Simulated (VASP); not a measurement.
Crystal: NbN.

```
CELL_PARAMETERS angstrom
0.00000 2.19450 2.19450
2.19450 0.00000 2.19450
2.19450 2.19450 0.00000
ATOMIC_POSITIONS crystal
Nb 0.50000 0.50000 0.50000
N 0.00000 0.00000 0.00000
```

Base run:

* Program: VASP 6.6.1
* Functional: LDA
* Potentials or basis: VASP PAW LDA potentials, release 64 (Nb_sv, N)
* Cutoff: 600 eV
* k mesh: 7 × 7 × 7
* Occupations: gaussian, width 0.05 eV
* Spin: collinear spin
* Starting moments: [2.0, 0.0] μB
* Hubbard terms: Nb d U = 3.0 eV

Its results: pressure -0.4 GPa; net moment -0.11 μB per cell.

Problem. The run is repeated on the same cell with these changes: moments at the start from [2.0, 0.0] to [0.06, -0.01]. What comes out?

Solution. Pressure -0.4 GPa; net moment 0.00 μB per cell.

Caveats: a moment this small can come from the mesh or the smearing (at least some runs).

Cost: of two timed runs behind this (LDA+U single point; inputs of 2 atoms), the shorter needed 52 s of wall time and the longer 54 s, on one MPI rank of Intel Xeon 8259CL. The hosts were shared with other jobs, which can slow a run.
